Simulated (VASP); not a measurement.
# AlAs in VASP: a series of runs, part 2 of 2

VASP 6.6.1. The steps go on from the part before.

## (3) Single point, PBE+D3(BJ) (layers slid over each other)

Input file INCAR:

```
SYSTEM = AlAs
  PREC = Accurate
  ENCUT = 400
  EDIFF = 1E-6
  ISMEAR = 0
  SIGMA = 0.05
  LREAL = .False.
  LASPH = .True.
  NELM = 120
  ALGO = Normal
  ISIF = 2
  LWAVE = .False.
  LCHARG = .False.
  LDIPOL = .True.
  IDIPOL = 3
  DIPOL = 0.5 0.5 0.366
  GGA = PE
  IVDW = 12
  NBANDS = 16
  GGA_COMPAT = .False.
  NELMDL = -8
```

Input file KPOINTS:

```
regular mesh
0
Gamma
  9 9 1
  0 0 0
```

Input file POSCAR:

```
AlAs
1.0
    4.0381638403      0.0000000000      0.0000000000
   -2.0190819202      3.4971524703      0.0000000000
    0.0000000000      0.0000000000     18.4172772682
Al As
2 2
Direct
    0.3333333333      0.6666666667      0.2692384201
    0.7777777778      0.5555555556      0.4879807768
    0.6666666667      0.3333333333      0.2443357905
    0.4444444444      0.8888888889      0.4630781472
```

Potentials or basis: VASP PAW PBE potentials, release 64 (Al, As).

Run with:

```bash
cat potpaw_PBE.64/Al/POTCAR potpaw_PBE.64/As/POTCAR > POTCAR
mpirun -np 1 vasp_std > vasp.out
```

OUTCAR:

```text
SYSTEM = AlAs
   PREC = Accurate
   ENCUT = 400
   EDIFF = 1E-6
   ISMEAR = 0
   LREAL = .False.
   LASPH = .True.
   NELM = 120
   ISIF = 2
   GGA = PE
   IVDW = 12
   NELMDL = -8
 IVDW          = 12

 ion  position               nearest neighbor table
   1  0.333  0.667  0.269-   3 2.38   3 2.38   3 2.38
   2  0.778  0.556  0.488-   4 2.38   4 2.38   4 2.38
   3  0.667  0.333  0.244-   1 2.38   1 2.38   1 2.38
   4  0.444  0.889  0.463-   2 2.38   2 2.38   2 2.38

  LATTYP: Found a hexagonal cell.
 ALAT       =     4.0381638403
 C/A-ratio  =     4.5608048600

  Lattice vectors:

 A1 = (   4.0381638403,   0.0000000000,   0.0000000000)
 A2 = (  -2.0190819202,   3.4971524703,   0.0000000000)
 A3 = (   0.0000000000,   0.0000000000,  18.4172772682)

Analysis of symmetry for initial positions (statically):
=====================================================================
 Subroutine PRICEL returns:
 Original cell was already a primitive cell.

 Routine SETGRP: Setting up the symmetry group for a
 hexagonal supercell.

 Subroutine GETGRP returns: Found  2 space group operations
 (whereof  2 operations were pure point group operations)
 out of a pool of 24 trial point group operations.

The static configuration has the point symmetry C_1h.

Analysis of symmetry for dynamics (positions and initial velocities):
=====================================================================
 Subroutine PRICEL returns:
 Original cell was already a primitive cell.

 Routine SETGRP: Setting up the symmetry group for a
 hexagonal supercell.

 Subroutine GETGRP returns: Found  2 space group operations
 (whereof  2 operations were pure point group operations)
 out of a pool of 24 trial point group operations.

The dynamic configuration has the point symmetry C_1h.

 Subroutine INISYM returns: Found  2 space group operations
 (whereof  2 operations are pure point group operations),
 and found     1 'primitive' translations
[... 123 lines left out ...]
   GGA     = PE    functional components
   LHFCALC =     F    Hartree Fock is set to
   AEXX    =    0.0000 exact exchange contribution
   IVDW    =    12    specifies the selected vdW correction
   LEPSILON=     F    determine dielectric tensor
   LRPA    =     F    only Hartree local field effects (RPA)
 non-spin polarized calculation
 Gauss-broadening in eV      SIGMA  =   0.05
  energy-cutoff  :      400.00
  volume of cell :      260.09
 maximum number of plane-waves:      4789
   NGX = 13   NGY = 13   NGZ = 61

 number of electron      16.0000000 magnetization

 dipolmoment           0.000000      0.000000     -0.142906 electrons x Angstroem

 Free energy of the ion-electron system (eV)
  ---------------------------------------------------
  ext. energy  EPLUGINS =         0.00000000
  ---------------------------------------------------
  free energy    TOTEN  =       -16.82786018 eV

  energy without entropy =      -16.82786018  energy(sigma->0) =      -16.82786018

 E-fermi :  -1.4089     XC(G=0):  -4.0568

 val. band max:       -1.6437852801   @ k =   0.4444   0.3333   0.0000
 cond. band min:      -0.7083801422   @ k =   0.0000   0.0000   0.0000
 fundamental gap:      0.9354051380
 Fermi energy:        -1.4088735507

 k-point     1 :       0.0000    0.0000    0.0000
  band No.  band energies     occupation
      1     -13.5085      2.00000
      2     -12.4530      2.00000
      3      -5.0226      2.00000
      4      -3.3565      2.00000
      5      -3.1505      2.00000
      6      -3.1493      2.00000
[... 433 lines left out ...]
      3      -7.5107      2.00000
      4      -6.5017      2.00000
      5      -5.4484      2.00000
      6      -4.4248      2.00000
[... 8 lines left out ...]
     15       4.3920      0.00000
     16       4.7522      0.00000

 [... further k-points ...]

------------------------ aborting loop because EDIFF is reached ----------------------------------------

 vacuum level on the upper side and lower side of the slab       (xc-potential included)        -0.906         0.861

 Edisp (eV)   -0.73533

 E8    (eV) :    -0.3311

  FORCE on cell =-STRESS in cart. coord.  units (eV):
  Direction    XX          YY          ZZ          XY          YZ          ZX
  --------------------------------------------------------------------------------------
  -------------------------------------------------------------------------------------
  Total      -0.00488     0.34251    -0.78781    -0.00000    -0.40644     0.00000
  in kB      -0.03004     2.10986    -4.85296    -0.00000    -2.50369     0.00000
  external pressure =       -0.92 kB  Pullay stress =        0.00 kB

 VOLUME and BASIS-vectors are now :
 -----------------------------------------------------------------------------
  energy-cutoff  :      400.00
  volume of cell :      260.09
      direct lattice vectors                 reciprocal lattice vectors
     4.038163840  0.000000000  0.000000000     0.247637302  0.142973463  0.000000000
    -2.019081920  3.497152470  0.000000000     0.000000000  0.285946926  0.000000000
     0.000000000  0.000000000 18.417277268     0.000000000  0.000000000  0.054296842

 POSITION                                       TOTAL-FORCE (eV/Angst)
 -----------------------------------------------------------------------------------
     -0.00000      2.33143      4.95864        -0.000000      0.017777      0.230757
      2.01908      1.94286      8.98728        -0.000000      0.013546     -0.079607
      2.01908      1.16572      4.50000        -0.000000      0.086651     -0.021790
     -0.00000      3.10858      8.52864         0.000000     -0.117974     -0.129361
 -----------------------------------------------------------------------------------
    total drift:                                0.000000     -0.000099     -0.000197

  FREE ENERGIE OF THE ION-ELECTRON SYSTEM (eV)
  ---------------------------------------------------
  free  energy   TOTEN  =       -17.5631895519 eV

  energy  without entropy=      -17.5631895519  energy(sigma->0) =      -17.56318955

 vacuum level on the upper side and lower side of the slab         2.171         4.024
```

stdout:

```text
POSCAR found type information on POSCAR AlAs
 POSCAR found :  2 types and       4 ions
 scaLAPACK will be used
 LDA part: xc-table for (Slater+PW92), standard interpolation
 POSCAR, INCAR and KPOINTS ok, starting setup
 FFT: planning ... GRIDC
 FFT: planning ... GRID_SOFT
 FFT: planning ... GRID
 WAVECAR not read
 entering main loop
```

It took 2.5 min on 1 thread of Intel Xeon 8481C, shared host; peak memory 0.32 GiB.

Results:

```yaml
Free_energy: -17.5632 eV
Largest_force: 0.231 eV/Å
Band_gap_on_the_k_mesh: 0.94 eV (least direct gap 1.07 eV)
Dispersion_energy_per_atom: -0.184 eV
```

Forces in eV/Å, atoms in the order of the input:
```
Al   0.000  0.018  0.231
Al   0.000  0.014 -0.080
As   0.000  0.087 -0.022
As   0.000 -0.118 -0.129
```

Caveat: the cell differs from its parent crystal (layers slid over each other).
